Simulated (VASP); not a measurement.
A run of VASP 6.6.1 is set up as follows.

The input INCAR:

```
ALGO = Normal
EDIFF = 1E-7
EDIFFG = -0.01
ENCUT = 600
GGA = PE
GGA_COMPAT = F
IBRION = 2
ISIF = 3
ISMEAR = 0
LASPH = T
LCHARG = F
LREAL = F
LWAVE = F
NELM = 120
NELMIN = 4
NSW = 100
PREC = Accurate
SIGMA = 0.1
```

KPOINTS

```
k-points
0
Gamma
  18 18 16
```

The input POSCAR:

```
H2Os
1.0
    2.7980958709      0.0000000000      0.0000000000
   -1.3990479355      2.4232221064      0.0000000000
    0.0000000000      0.0000000000      2.8607896151
H Os
2 1
Direct
    0.3333333333      0.6666666667      0.5000000000
    0.6666666667      0.3333333333      0.5000000000
    0.0000000000      0.0000000000      0.0000000000
```

Potentials or basis: VASP PAW PBE potentials, release 64 (H, Os).

Launch:

```console
$ cat potpaw_PBE.64/H/POTCAR potpaw_PBE.64/Os/POTCAR > POTCAR
$ mpirun -np 1 vasp_std > vasp.out
```

Estimate the band gap on the k mesh.

zero (bands 5 and 6 overlap by 3.29 eV).

Estimate the relaxed volume.

6.48 Å³/atom.

Final structure:
```
H Os
1.0
     2.80853    0.00000    0.00000
    -1.40427    2.43226    0.00000
     0.00000    0.00000    2.84417
H Os
2 1
Direct
  0.33333 0.66667 0.50000
  0.66667 0.33333 0.50000
  0.00000 0.00000 0.00000
```

Caveat: spin-orbit coupling is left out, which moves the levels of the heavy elements.

The PBE cell relaxation behind this (3 atoms in its input) took 2.3 min on one MPI rank of Intel Xeon 8481C. The host was shared with other jobs.
